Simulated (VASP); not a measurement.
# AgBr (Fm-3m) in VASP: further runs

The runs below take AgBr through single point, with PBEsol+D3(BJ), PBEsol.

Program: VASP 6.6.1. These are calculated values, not measurements. Logs are shortened: lines on timing, memory, paths and dates and some standing lists are left out, and cuts for length are marked.

## Step 1: The cell of the first run

Symmetry: Fm-3m, No. 225, cubic system. Conventional cell: a = 5.785 Å, b = 5.785 Å, c = 5.785 Å, α = 90.00°, β = 90.00°, γ = 90.00°. Within 3.8 Å of Ag (site symmetry m-3m) lie 6 Br at 2.89 Å. Within 3.8 Å of Br (site symmetry m-3m) lie 6 Ag at 2.89 Å.

## Step 2: Single point, PBEsol+D3(BJ)

Contents of INCAR:

```
PREC = Accurate
ENCUT = 500
EDIFF = 1E-6
ISMEAR = 0
SIGMA = 0.01
LREAL = False
LASPH = True
NELM = 120
ALGO = Normal
ISIF = 2
LWAVE = False
LCHARG = True
GGA = PS
IVDW = 12
LELF = True
LVHAR = True
NBANDS = 16
GGA_COMPAT = False
```

Contents of KPOINTS:

```
regular mesh
0
Gamma
  6 6 6
```

Contents of POSCAR:

```
AgBr
1.0
    0.0000000000      2.8927333262      2.8927333262
    2.8927333262      0.0000000000      2.8927333262
    2.8927333262      2.8927333262      0.0000000000
Ag Br
1 1
Direct
    0.0000000000      0.0000000000      0.0000000000
    0.5000000000      0.5000000000      0.5000000000
```

Potentials or basis: VASP PAW PBE potentials, release 64 (Ag, Br).

Run with:

```
> cat potpaw_PBE.64/Ag/POTCAR potpaw_PBE.64/Br/POTCAR > POTCAR
> mpirun -np 1 vasp_std > vasp.out
```

OUTCAR:

```text
PREC = Accurate
   ENCUT = 500
   EDIFF = 1E-6
   ISMEAR = 0
   LREAL = False
   LASPH = True
   NELM = 120
   ISIF = 2
   GGA = PS
   IVDW = 12
 IVDW          = 12

 ion  position               nearest neighbor table
   1  0.000  0.000  0.000-   2 2.89   2 2.89   2 2.89   2 2.89   2 2.89   2 2.89
   2  0.500  0.500  0.500-   1 2.89   1 2.89   1 2.89   1 2.89   1 2.89   1 2.89

  LATTYP: Found a face centered cubic cell.
 ALAT       =     5.7854666524

  Lattice vectors:

 A1 = (   0.0000000000,   2.8927333262,   2.8927333262)
 A2 = (   2.8927333262,   0.0000000000,   2.8927333262)
 A3 = (   2.8927333262,   2.8927333262,   0.0000000000)

Analysis of symmetry for initial positions (statically):
=====================================================================
 Subroutine PRICEL returns:
 Original cell was already a primitive cell.

 Routine SETGRP: Setting up the symmetry group for a
 face centered cubic supercell.

 Subroutine GETGRP returns: Found 48 space group operations
 (whereof 48 operations were pure point group operations)
 out of a pool of 48 trial point group operations.

The static configuration has the point symmetry O_h .

Analysis of symmetry for dynamics (positions and initial velocities):
=====================================================================
 Subroutine PRICEL returns:
 Original cell was already a primitive cell.

 Routine SETGRP: Setting up the symmetry group for a
 face centered cubic supercell.

 Subroutine GETGRP returns: Found 48 space group operations
 (whereof 48 operations were pure point group operations)
 out of a pool of 48 trial point group operations.

The dynamic configuration has the point symmetry O_h .

 Subroutine INISYM returns: Found 48 space group operations
 (whereof 48 operations are pure point group operations),
 and found     1 'primitive' translations

----------------------------------------------------------------------------------------

                                     Primitive cell

  volume of cell :      48.4122

  direct lattice vectors                    reciprocal lattice vectors
     0.000000000  2.892733326  2.892733326    -0.172846904  0.172846904  0.172846904
     2.892733326  0.000000000  2.892733326     0.172846904 -0.172846904  0.172846904
     2.892733326  2.892733326  0.000000000     0.172846904  0.172846904 -0.172846904

  length of vectors
     4.090942702  4.090942702  4.090942702     0.299379620  0.299379620  0.299379620

  position of ions in fractional coordinates (direct lattice)
     0.000000000  0.000000000  0.000000000
     0.500000000  0.500000000  0.500000000

  ion indices of the primitive-cell ions
   primitive index   ion index
                 1           1
                 2           2

----------------------------------------------------------------------------------------

 KPOINTS: regular mesh

Automatic generation of k-mesh.
 Grid dimensions read from file:
 generate k-points for:    6    6    6

 Generating k-lattice:

  Cartesian coordinates                     Fractional coordinates (reciprocal lattice)
    -0.028807817  0.028807817  0.028807817     0.166666667  0.000000000  0.000000000
     0.028807817 -0.028807817  0.028807817     0.000000000  0.166666667  0.000000000
     0.028807817  0.028807817 -0.028807817     0.000000000  0.000000000  0.166666667

  Length of vectors
     0.049896603  0.049896603  0.049896603

  Shift w.r.t. Gamma in fractional coordinates (k-lattice)
     0.000000000  0.000000000  0.000000000

 Subroutine IBZKPT returns following result:
 ===========================================

 Found     16 irreducible k-points:

 Following reciprocal coordinates:
            Coordinates               Weight
  0.000000  0.000000  0.000000      1.000000
  0.166667  0.000000  0.000000      8.000000
  0.333333  0.000000  0.000000      8.000000
  0.500000  0.000000  0.000000      4.000000
  0.166667  0.166667  0.000000      6.000000
  0.333333  0.166667  0.000000     24.000000
[... 8 lines left out ...]
 -0.333333  0.333333  0.166667     24.000000
 -0.333333  0.500000  0.166667     12.000000
   k-points           NKPTS =     16   k-points in BZ     NKDIM =     16   number of bands    NBANDS=     16
   number of dos      NEDOS =    301   number of ions     NIONS =      2
   total plane-waves  NPLWV =  27000
   dimension x,y,z NGX =    30 NGY =   30 NGZ =   30
   dimension x,y,z NGXF=    60 NGYF=   60 NGZF=   60
   ions per type =               1   1
   NGX,Y,Z   is equivalent  to a cutoff of  12.19, 12.19, 12.19 a.u.
   NGXF,Y,Z  is equivalent  to a cutoff of  24.38, 24.38, 24.38 a.u.
 SYSTEM =  unknown system
   PREC   = accura    normal or accurate (medium, high low for compatibility)
   ISTART =      0    job   : 0-new  1-cont  2-samecut
   ICHARG =      2    charge: 1-file 2-atom 10-const
   ISPIN  =      1    spin polarized calculation?
   LNONCOLLINEAR =      F non collinear calculations
   LSORBIT =      F    spin-orbit coupling
   LASPH  =      T    aspherical Exc in radial PAW
   ENCUT  =  500.0 eV  36.75 Ry    6.06 a.u.   7.46  7.46  7.46*2*pi/ulx,y,z
   NELM   =    120;   NELMIN=  2; NELMDL= -5     # of ELM steps
   EDIFF  = 0.1E-05   stopping-criterion for ELM
   LREAL  =      F    real-space projection
   EDIFFG = 0.1E-04   stopping-criterion for IOM
   NSW    =      0    number of steps for IOM
   IBRION =     -1    ionic relax: 0-MD 1-quasi-New 2-CG
   NFREE  =      0    steps in history (QN), initial steepest desc. (CG)
   ISIF   =      2    stress and relaxation
   ISYM   =      2    0-nonsym 1-usesym 2-fastsym
   POTIM  = 0.5000    time-step for ionic-motion
   TEBEG  =    0.0;   TEEND  =   0.0 temperature during run
   PSTRESS=    0.0 pullay stress
   NELECT =      18.0000    total number of electrons
   NUPDOWN=      -1.0000    fix difference up-down
   EMIN   =  10.00;   EMAX   =-10.00  energy-range for DOS
   EFERMI =   0.00;   METHOD = LEGACY
   ISMEAR =     0;   SIGMA  =   0.01  broadening in eV -4-tet -1-fermi 0-gaus
   EFERMI_NEDOS =   21; number of points for ismear=-14 and -15
   IALGO  =     38    algorithm
   IMIX   =      4    mixing-type and parameters
     AMIX     =   0.40;   BMIX     =  1.00
     AMIX_MAG =   1.60;   BMIX_MAG =  1.00
  volume/ion in A,a.u.               =      24.21       163.35
  Fermi-wavevector in a.u.,A,eV,Ry     =   1.177192  2.224570 18.854692  1.385781
  Thomas-Fermi vector in A             =   2.313543
   LORBIT       =      0    0 simple, 1 ext, 2 COOP (PROOUT), +10 PAW based schemes
   GGA     = PS    functional components
   LHFCALC =     F    Hartree Fock is set to
   AEXX    =    0.0000 exact exchange contribution
   IVDW    =    12    specifies the selected vdW correction
   LEPSILON=     F    determine dielectric tensor
   LRPA    =     F    only Hartree local field effects (RPA)
 non-spin polarized calculation
 Gauss-broadening in eV      SIGMA  =   0.01
  energy-cutoff  :      500.00
  volume of cell :       48.41
 maximum number of plane-waves:      1247
 NGX is ok and might be reduce to    30

 number of electron      18.0000004 magnetization

 Free energy of the ion-electron system (eV)
  ---------------------------------------------------
  ext. energy  EPLUGINS =         0.00000000
  ---------------------------------------------------
  free energy    TOTEN  =        -5.67319923 eV

  energy without entropy =       -5.67319923  energy(sigma->0) =       -5.67319923

 E-fermi :   3.2815     XC(G=0):  -9.9681

 val. band max:        3.2149224834   @ k =   0.5000   0.0000   0.0000
 cond. band min:       3.7239771686   @ k =   0.0000   0.0000   0.0000
 fundamental gap:      0.5090546851
 Fermi energy:         3.2815420168

 k-point     1 :       0.0000    0.0000    0.0000
  band No.  band energies     occupation
      1     -11.7467      2.00000
      2       0.4911      2.00000
      3       0.4911      2.00000
      4       0.4924      2.00000
      5       0.4924      2.00000
      6       0.4924      2.00000
[... 8 lines left out ...]
     15      14.7710      0.00000
     16      14.7710      0.00000

 k-point     2 :       0.1667    0.0000    0.0000
  band No.  band energies     occupation
      1     -11.6474      2.00000
      2      -0.1639      2.00000
      3      -0.0699      2.00000
      4      -0.0699      2.00000
      5       0.5636      2.00000
      6       0.5636      2.00000
[... 8 lines left out ...]
     15      14.0426      0.00000
     16      14.2159      0.00000

 k-point     3 :       0.3333    0.0000    0.0000
  band No.  band energies     occupation
      1     -11.4357      2.00000
      2      -1.4240      2.00000
      3      -0.6379      2.00000
      4      -0.6379      2.00000
      5       0.7116      2.00000
      6       0.7116      2.00000
[... 8 lines left out ...]
     15      15.1349      0.00000
     16      15.1349      0.00000

 k-point     4 :       0.5000    0.0000    0.0000
  band No.  band energies     occupation
      1     -11.3220      2.00000
      2      -1.9361      2.00000
      3      -0.8432      2.00000
      4      -0.8432      2.00000
      5       0.7886      2.00000
      6       0.7886      2.00000
[... 8 lines left out ...]
     15      16.3274      0.00000
     16      16.3274      0.00000

 k-point     5 :       0.1667    0.1667    0.0000
  band No.  band energies     occupation
      1     -11.6200      2.00000
      2      -0.6764      2.00000
      3       0.3196      2.00000
      4       0.3196      2.00000
      5       0.4251      2.00000
      6       0.5296      2.00000
[... 8 lines left out ...]
     15      16.3711      0.00000
     16      16.5654      0.00000

 k-point     6 :       0.3333    0.1667    0.0000
  band No.  band energies     occupation
      1     -11.4573      2.00000
      2      -1.2307      2.00000
      3      -0.3362      2.00000
      4      -0.2253      2.00000
      5       0.5419      2.00000
      6       0.7278      2.00000
[... 8 lines left out ...]
     15      16.2804      0.00000
     16      16.2919      0.00000

 k-point     7 :       0.5000    0.1667    0.0000
  band No.  band energies     occupation
      1     -11.3147      2.00000
      2      -1.6261      2.00000
      3      -0.8061      2.00000
      4      -0.6872      2.00000
      5       0.7083      2.00000
      6       0.8085      2.00000
[... 8 lines left out ...]
     15      16.5883      0.00000
     16      16.9923      0.00000

 k-point     8 :      -0.3333    0.1667    0.0000
  band No.  band energies     occupation
      1     -11.3457      2.00000
      2      -1.5799      2.00000
      3      -0.7918      2.00000
      4      -0.5812      2.00000
      5       0.7302      2.00000
      6       0.7679      2.00000
[... 8 lines left out ...]
     15      15.9894      0.00000
     16      16.6614      0.00000

 k-point     9 :      -0.1667    0.1667    0.0000
  band No.  band energies     occupation
      1     -11.5155      2.00000
      2      -0.9963      2.00000
      3      -0.5495      2.00000
      4      -0.0466      2.00000
      5       0.6052      2.00000
      6       0.6898      2.00000
[... 8 lines left out ...]
     15      15.7654      0.00000
     16      15.8738      0.00000

 k-point    10 :       0.3333    0.3333    0.0000
  band No.  band energies     occupation
      1     -11.3898      2.00000
      2      -1.2563      2.00000
      3       0.2744      2.00000
      4       0.2744      2.00000
      5       0.2914      2.00000
      6       0.6073      2.00000
[... 8 lines left out ...]
     15      17.2720      0.00000
     16      18.7005      0.00000

 k-point    11 :       0.5000    0.3333    0.0000
  band No.  band energies     occupation
      1     -11.2989      2.00000
      2      -1.0913      2.00000
      3      -0.4141      2.00000
      4      -0.2197      2.00000
      5       0.5353      2.00000
      6       0.8478      2.00000
[... 8 lines left out ...]
     15      17.2995      0.00000
     16      18.0682      0.00000

 k-point    12 :      -0.3333    0.3333    0.0000
  band No.  band energies     occupation
      1     -11.2764      2.00000
      2      -1.2367      2.00000
      3      -0.7054      2.00000
      4      -0.6568      2.00000
      5       0.7129      2.00000
      6       0.8044      2.00000
[... 8 lines left out ...]
     15      15.4415      0.00000
     16      18.5814      0.00000

 k-point    13 :       0.5000    0.5000    0.0000
  band No.  band energies     occupation
      1     -11.2903      2.00000
      2      -0.9616      2.00000
      3       0.2252      2.00000
      4       0.4627      2.00000
      5       0.4627      2.00000
      6       0.6465      2.00000
[... 8 lines left out ...]
     15      18.0211      0.00000
     16      18.0211      0.00000

 k-point    14 :       0.5000    0.3333    0.1667
  band No.  band energies     occupation
      1     -11.3379      2.00000
      2      -1.3375      2.00000
      3      -0.6379      2.00000
      4      -0.3084      2.00000
      5       0.6811      2.00000
      6       0.7867      2.00000
[... 8 lines left out ...]
     15      16.9185      0.00000
     16      18.1088      0.00000

 k-point    15 :      -0.3333    0.3333    0.1667
  band No.  band energies     occupation
      1     -11.2764      2.00000
      2      -1.2421      2.00000
      3      -0.7043      2.00000
      4      -0.6685      2.00000
      5       0.7418      2.00000
      6       0.8077      2.00000
[... 8 lines left out ...]
     15      15.7837      0.00000
     16      17.7471      0.00000

 k-point    16 :      -0.3333    0.5000    0.1667
  band No.  band energies     occupation
      1     -11.2684      2.00000
      2      -0.8217      2.00000
      3      -0.6839      2.00000
      4      -0.3656      2.00000
      5       0.8848      2.00000
      6       0.8898      2.00000
[... 8 lines left out ...]
     15      16.7064      0.00000
     16      17.9963      0.00000

------------------------ aborting loop because EDIFF is reached ----------------------------------------

 Edisp (eV)   -0.62289

 E8    (eV) :    -0.3988

  FORCE on cell =-STRESS in cart. coord.  units (eV):
  Direction    XX          YY          ZZ          XY          YZ          ZX
  --------------------------------------------------------------------------------------
  -------------------------------------------------------------------------------------
  Total      -1.41309    -1.41309    -1.41309    -0.00000     0.00000    -0.00000
  in kB     -46.76550   -46.76550   -46.76550    -0.00000     0.00000    -0.00000
  external pressure =      -46.77 kB  Pullay stress =        0.00 kB

 VOLUME and BASIS-vectors are now :
 -----------------------------------------------------------------------------
  energy-cutoff  :      500.00
  volume of cell :       48.41
      direct lattice vectors                 reciprocal lattice vectors
     0.000000000  2.892733326  2.892733326    -0.172846904  0.172846904  0.172846904
     2.892733326  0.000000000  2.892733326     0.172846904 -0.172846904  0.172846904
     2.892733326  2.892733326  0.000000000     0.172846904  0.172846904 -0.172846904

 POSITION                                       TOTAL-FORCE (eV/Angst)
 -----------------------------------------------------------------------------------
      0.00000      0.00000      0.00000        -0.000000      0.000000      0.000000
      2.89273      2.89273      2.89273         0.000000     -0.000000     -0.000000
 -----------------------------------------------------------------------------------
    total drift:                               -0.000000      0.000000      0.000000

  FREE ENERGIE OF THE ION-ELECTRON SYSTEM (eV)
  ---------------------------------------------------
  free  energy   TOTEN  =        -6.2960913523 eV

  energy  without entropy=       -6.2960913523  energy(sigma->0) =       -6.29609135
```

It took 11 s on 1 thread of Intel Xeon Platinum 8375C at 2.90GHz (Ice Lake), shared host; peak memory 0.17 GiB.

Results:

- Free energy: -6.2961 eV
- Pressure: -4.7 GPa
- Band gap on the k mesh: 0.51 eV (least direct gap 2.37 eV)
- Dispersion energy per atom: -0.311 eV

Caveat: the cell stands under tension; semilocal functionals underestimate gaps, and a narrow one can read as zero; the PAW data sets were made with another functional, which shifts forces and pressure a little. A k mesh can miss the band edges.

(Part 1 of 2 ends here.)
